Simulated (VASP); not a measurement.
Write the native input for VASP 6.6.1 that does the following.

* Task: single point
* Functional: PBE
* Potentials or basis: VASP PAW PBE potentials, release 64 (Si, N, C)
* Cutoff: 520 eV
* k mesh: 1 × 1 × 1, shifted
* Occupations: fermi-dirac, width 0.01 eV
* Spin: no spin polarisation
* Dipole correction: no
* Further INCAR settings: LREAL = Auto; ALGO = Normal; EDIFF = 1e-07; NBANDS = 125

The structure of Si18CN24 (a cell with a defect) lies in POSCAR:

```
Si18CN24
1.0
    7.6633883300      0.0000000000      0.0000000000
   -3.8316941700      6.6366889800      0.0000000000
    0.0000000000      0.0000000000      8.7784169900
Si N C
18 24 1
Direct
    0.2264380645      0.8232572020      0.2494333548
    0.4026462882      0.2309680331      0.0841757689
    0.8222117609      0.5932321089      0.0821322342
    0.1713138146      0.4069999375      0.2503567560
    0.5884427485      0.7671920464      0.2489838433
    0.7656383433      0.1738424090      0.0836997150
    0.2431904326      0.8471802757      0.5943848425
    0.4050693967      0.2374221550      0.4166093960
    0.8153155033      0.5933378846      0.4118399712
    0.1750817650      0.4112996719      0.5841287792
    0.5901234159      0.7690613520      0.5820020860
    0.7676030613      0.1747285436      0.4167852819
    0.2349474369      0.8266790890      0.9210590029
    0.4074113404      0.2355885600      0.7526269266
    0.8206307489      0.5932235203      0.7533106490
    0.1718594898      0.4062367557      0.9173456910
    0.5922351705      0.7692117282      0.9168520941
    0.7660983645      0.1736979092      0.7503110193
    0.3290243367      0.6671052408      0.2485780754
    0.6631639926      0.3323566927      0.0822617564
    0.9643705422      0.6680971511      0.2486754733
    0.2965384788      0.9701107012      0.0861894577
    0.6670536221      0.6995104056      0.0829961713
    0.3255397008      0.2996693089      0.2496959307
    0.0276058943      0.3316057158      0.0838022392
    0.6991541444      0.0293634372      0.2503999300
    0.3302256646      0.6731055220      0.5861121664
    0.6629148006      0.3312168171      0.4143469152
    0.9603905714      0.6674921807      0.5787779284
    0.2983972385      0.9706442504      0.4139288444
    0.6491960834      0.6857600249      0.4145327118
    0.3358454033      0.3086448689      0.5852817206
    0.0296279205      0.3350226305      0.4178431036
    0.6949059176      0.0306913584      0.5829608010
    0.3321287601      0.6655378930      0.9190752740
    0.6680021842      0.3360665245      0.7505808858
    0.9697252078      0.6732376662      0.9163231832
    0.3270205136      0.9790698373      0.7644665328
    0.6681596462      0.7014124082      0.7495336582
    0.3272064463      0.3003324408      0.9179127637
    0.0290826208      0.3327038538      0.7499139090
    0.7025569966      0.0304599177      0.9173272367
    0.0396442841     -0.0920025033      0.5482227611
```

One way to write it, as run:

INCAR

```
SYSTEM = Si18CN24
  ALGO = Normal
  EDIFF = 1E-7
  ENCUT = 520
  GGA = PE
  ISIF = 2
  ISMEAR = -1
  LASPH = .True.
  LCHARG = .False.
  LREAL = Auto
  LWAVE = .False.
  NBANDS = 125
  NELM = 80
  PREC = Accurate
  SIGMA = 0.01
```

KPOINTS

```
Automatic mesh
0
Gamma
  1 1 1
  0.25 0.25 0.25
```

Potentials or basis: VASP PAW PBE potentials, release 64 (Si, N, C).

Launch:

```console
$ cat potpaw_PBE.64/Si/POTCAR potpaw_PBE.64/N/POTCAR potpaw_PBE.64/C/POTCAR > POTCAR
$ mpirun -np 1 vasp_std > vasp.out
```

It gave:

- Pressure: 1.6 GPa
- Largest force: 0.321 eV/Å
- Band gap on the k mesh: 1.24 eV

Wall time 8.5 min on 1 thread of Intel(R) Xeon(R) 6975P-C (Granite Rapids) (shared host), peak memory 0.64 GiB.
